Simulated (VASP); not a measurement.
# HgTe (F-43m) in VASP: further runs

The runs below take HgTe through single point, with PBE.

All numbers are computed with VASP 6.6.1; they aren't measurements. Logs are shortened: lines on timing, memory, paths and dates and some standing lists are left out, and cuts for length are marked.

## Step 1: The cell of the first run

The structure is cubic, space group F-43m (No. 216). Conventional cell: a = 6.608 Å, b = 6.608 Å, c = 6.608 Å, α = 90.00°, β = 90.00°, γ = 90.00°. Within 3.8 Å of Hg (site symmetry -43m) lie 4 Te at 2.86 Å. Te (site symmetry -43m) has 4 Hg at 2.86 Å within 3.8 Å.

## Step 2: Single point, PBE (36.07 Å³/atom)

INCAR reads:

```
SYSTEM = HgTe
PREC = Accurate
ENCUT = 520
EDIFF = 1E-7
ISMEAR = -1
SIGMA = 0.15
LREAL = .False.
LASPH = .True.
NELM = 60
ALGO = Fast
ISIF = 2
LWAVE = .False.
LCHARG = .False.
GGA = PE
NBANDS = 16
```

KPOINTS reads:

```
regular mesh
0
Gamma
  12 12 12
  0 0 0
```

POSCAR reads:

```
HgTe
1.0
    0.0000000000      3.3041388192      3.3041388192
    3.3041388192      0.0000000000      3.3041388192
    3.3041388192      3.3041388192      0.0000000000
Hg Te
1 1
Direct
    0.0000000000      0.0000000000      0.0000000000
    0.7500000000      0.7500000000      0.7500000000
```

Potentials or basis: VASP PAW PBE potentials, release 64 (Hg, Te).

On the command line:

```bash
$ cat potpaw_PBE.64/Hg/POTCAR potpaw_PBE.64/Te/POTCAR > POTCAR
$ mpirun -np 1 vasp_std > vasp.out
```

OUTCAR:

```text
SYSTEM = HgTe
   PREC = Accurate
   ENCUT = 520
   EDIFF = 1E-7
   ISMEAR = -1
   LREAL = .False.
   LASPH = .True.
   NELM = 60
   ISIF = 2
   GGA = PE

 ion  position               nearest neighbor table
   1  0.000  0.000  0.000-   2 2.86   2 2.86   2 2.86   2 2.86
   2  0.750  0.750  0.750-   1 2.86   1 2.86   1 2.86   1 2.86

  LATTYP: Found a face centered cubic cell.
 ALAT       =     6.6082776384

  Lattice vectors:

 A1 = (   0.0000000000,   3.3041388192,   3.3041388192)
 A2 = (   3.3041388192,   0.0000000000,   3.3041388192)
 A3 = (   3.3041388192,   3.3041388192,   0.0000000000)

Analysis of symmetry for initial positions (statically):
=====================================================================
 Subroutine PRICEL returns:
 Original cell was already a primitive cell.

 Routine SETGRP: Setting up the symmetry group for a
 face centered cubic supercell.

 Subroutine GETGRP returns: Found 24 space group operations
 (whereof 24 operations were pure point group operations)
 out of a pool of 48 trial point group operations.

The static configuration has the point symmetry T_d .

Analysis of symmetry for dynamics (positions and initial velocities):
=====================================================================
 Subroutine PRICEL returns:
 Original cell was already a primitive cell.

 Routine SETGRP: Setting up the symmetry group for a
 face centered cubic supercell.

 Subroutine GETGRP returns: Found 24 space group operations
 (whereof 24 operations were pure point group operations)
 out of a pool of 48 trial point group operations.

The dynamic configuration has the point symmetry T_d .

 Subroutine INISYM returns: Found 24 space group operations
 (whereof 24 operations are pure point group operations),
 and found     1 'primitive' translations

----------------------------------------------------------------------------------------

                                     Primitive cell

  volume of cell :      72.1448

  direct lattice vectors                    reciprocal lattice vectors
     0.000000000  3.304138819  3.304138819    -0.151325361  0.151325361  0.151325361
     3.304138819  0.000000000  3.304138819     0.151325361 -0.151325361  0.151325361
     3.304138819  3.304138819  0.000000000     0.151325361  0.151325361 -0.151325361
[... 74 lines left out ...]
 SYSTEM =  HgTe
   PREC   = accura    normal or accurate (medium, high low for compatibility)
   ISTART =      0    job   : 0-new  1-cont  2-samecut
   ICHARG =      2    charge: 1-file 2-atom 10-const
   ISPIN  =      1    spin polarized calculation?
   LNONCOLLINEAR =      F non collinear calculations
   LSORBIT =      F    spin-orbit coupling
   LASPH  =      T    aspherical Exc in radial PAW
   ENCUT  =  520.0 eV  38.22 Ry    6.18 a.u.   8.69  8.69  8.69*2*pi/ulx,y,z
   NELM   =     60;   NELMIN=  2; NELMDL= -5     # of ELM steps
   EDIFF  = 0.1E-06   stopping-criterion for ELM
   LREAL  =      F    real-space projection
   EDIFFG = 0.1E-05   stopping-criterion for IOM
   NSW    =      0    number of steps for IOM
   IBRION =     -1    ionic relax: 0-MD 1-quasi-New 2-CG
   NFREE  =      0    steps in history (QN), initial steepest desc. (CG)
   ISIF   =      2    stress and relaxation
   ISYM   =      2    0-nonsym 1-usesym 2-fastsym
   POTIM  = 0.5000    time-step for ionic-motion
   TEBEG  =    0.0;   TEEND  =   0.0 temperature during run
   PSTRESS=    0.0 pullay stress
   NELECT =      18.0000    total number of electrons
   NUPDOWN=      -1.0000    fix difference up-down
   EMIN   =  10.00;   EMAX   =-10.00  energy-range for DOS
   EFERMI =   0.00;   METHOD = LEGACY
   ISMEAR =    -1;   SIGMA  =   0.15  broadening in eV -4-tet -1-fermi 0-gaus
   EFERMI_NEDOS =   21; number of points for ismear=-14 and -15
   IALGO  =     68    algorithm
   IMIX   =      4    mixing-type and parameters
     AMIX     =   0.40;   BMIX     =  1.00
     AMIX_MAG =   1.60;   BMIX_MAG =  1.00
  volume/ion in A,a.u.               =      36.07       243.43
  Fermi-wavevector in a.u.,A,eV,Ry     =   1.030617  1.947584 14.451725  1.062172
  Thomas-Fermi vector in A             =   2.164724
   LORBIT       =      0    0 simple, 1 ext, 2 COOP (PROOUT), +10 PAW based schemes
   GGA     = PE    functional components
   LHFCALC =     F    Hartree Fock is set to
   AEXX    =    0.0000 exact exchange contribution
   IVDW    =     0    specifies the selected vdW correction
   LEPSILON=     F    determine dielectric tensor
   LRPA    =     F    only Hartree local field effects (RPA)
 non-spin polarized calculation
 RMM-DIIS sequential band-by-band and
  energy-cutoff  :      520.00
  volume of cell :       72.14
 maximum number of plane-waves:      1964
   NGX = 17   NGY = 17   NGZ = 17

 number of electron      17.9999999 magnetization

 Free energy of the ion-electron system (eV)
  ---------------------------------------------------
  ext. energy  EPLUGINS =         0.00000000
  ---------------------------------------------------
  free energy    TOTEN  =        -3.65077049 eV

  energy without entropy =       -3.64200868  energy(sigma->0) =       -3.64638958

 E-fermi :   2.6869     XC(G=0):  -8.4441

 val. band max:        2.4191895507   @ k =   0.0000   0.0000   0.0000
 cond. band min:       2.7909470294   @ k =   0.0833   0.0000   0.0000
 fundamental gap:      0.3717574787
 Fermi energy:         2.6868568484

 k-point     1 :       0.0000    0.0000    0.0000
  band No.  band energies     occupation
      1      -9.1159      2.00000
      2      -4.5680      2.00000
      3      -4.5680      2.00000
      4      -4.5680      2.00000
      5      -4.1147      2.00000
      6      -4.1147      2.00000
[... 433 lines left out ...]
      3      -4.4224      2.00000
      4      -4.1265      2.00000
      5      -4.1049      2.00000
      6      -3.8273      2.00000
[... 8 lines left out ...]
     15      11.7017      0.00000
     16      11.9531      0.00000

 [... further k-points ...]
[... 5 lines left out ...]
  --------------------------------------------------------------------------------------
  -------------------------------------------------------------------------------------
  Total        0.3431181      0.3431181      0.3431181      0.0000000      0.0000000      0.0000000
  in kB        7.6199009      7.6199009      7.6199009      0.0000000      0.0000000      0.0000000
  external PRESSURE =       7.6199009 kB  Pullay stress =       0.0000000 kB

 VOLUME and BASIS-vectors are now :
 -----------------------------------------------------------------------------
  energy-cutoff  :      520.00
  volume of cell :       72.14
      direct lattice vectors                 reciprocal lattice vectors
     0.000000000  3.304138819  3.304138819    -0.151325361  0.151325361  0.151325361
     3.304138819  0.000000000  3.304138819     0.151325361 -0.151325361  0.151325361
     3.304138819  3.304138819  0.000000000     0.151325361  0.151325361 -0.151325361

 POSITION                                       TOTAL-FORCE (eV/Angst)
 -----------------------------------------------------------------------------------
      0.00000      0.00000      0.00000        -0.000000      0.000000      0.000000
      4.95621      4.95621      4.95621         0.000000     -0.000000     -0.000000
 -----------------------------------------------------------------------------------
    total drift:                                0.000000      0.000000      0.000000

  FREE ENERGIE OF THE ION-ELECTRON SYSTEM (eV)
  ---------------------------------------------------
  free  energy   TOTEN  =        -3.6507704853 eV

  energy  without entropy=       -3.6420086832  energy(sigma->0) =       -3.64638958
```

OSZICAR:

```text
N       E                     dE             d eps       ncg     rms          rms(c)
DAV:   1     0.104106114915E+03    0.10411E+03   -0.79283E+03  2304   0.964E+02
DAV:   2    -0.963406443134E-01   -0.10420E+03   -0.97400E+02  2680   0.225E+02
DAV:   3    -0.381649778099E+01   -0.37202E+01   -0.37086E+01  2808   0.437E+01
DAV:   4    -0.385311076975E+01   -0.36613E-01   -0.36611E-01  3384   0.390E+00
DAV:   5    -0.385320593660E+01   -0.95167E-04   -0.95166E-04  3000   0.191E-01    0.664E+00
RMM:   6    -0.366002567709E+01    0.19318E+00   -0.38377E-01  2305   0.422E+00    0.506E+00
RMM:   7    -0.365149486622E+01    0.85308E-02   -0.48634E-02  2386   0.114E+00    0.208E+00
RMM:   8    -0.365066479542E+01    0.83007E-03   -0.48380E-03  2549   0.680E-01    0.235E-01
RMM:   9    -0.365074199616E+01   -0.77201E-04   -0.81350E-04  2622   0.233E-01    0.482E-02
RMM:  10    -0.365076452508E+01   -0.22529E-04   -0.14998E-04  2678   0.946E-02    0.196E-02
RMM:  11    -0.365076982288E+01   -0.52978E-05   -0.38311E-05  2639   0.464E-02    0.232E-02
RMM:  12    -0.365077091043E+01   -0.10875E-05   -0.65919E-06  2767   0.242E-02    0.689E-03
RMM:  13    -0.365077098405E+01   -0.73622E-07   -0.11197E-06  2709   0.868E-03    0.722E-03
RMM:  14    -0.365077043294E+01    0.55112E-06   -0.30634E-07  2293   0.484E-03    0.135E-03
RMM:  15    -0.365077048529E+01   -0.52355E-07   -0.58336E-08  1822   0.176E-03
   1 F= -.36507705E+01 E0= -.36463896E+01  d E =-.876180E-02
```

Run time: 3.1 min. Hardware: 1 thread of Oxide Virtual Turin-like, shared host; peak memory 0.23 GiB.

What came out:

```
Free energy            : -3.6508 eV
Pressure               : 0.8 GPa
Band gap on the k mesh : zero (filled and empty bands touch)
```

Caveat: semilocal functionals underestimate gaps, and a narrow one can read as zero; spin-orbit coupling is left out, which moves the levels of the heavy elements.

[end of part 1 of 2]

The gap in the log of VASP goes by the Fermi energy; the results here count the filled bands.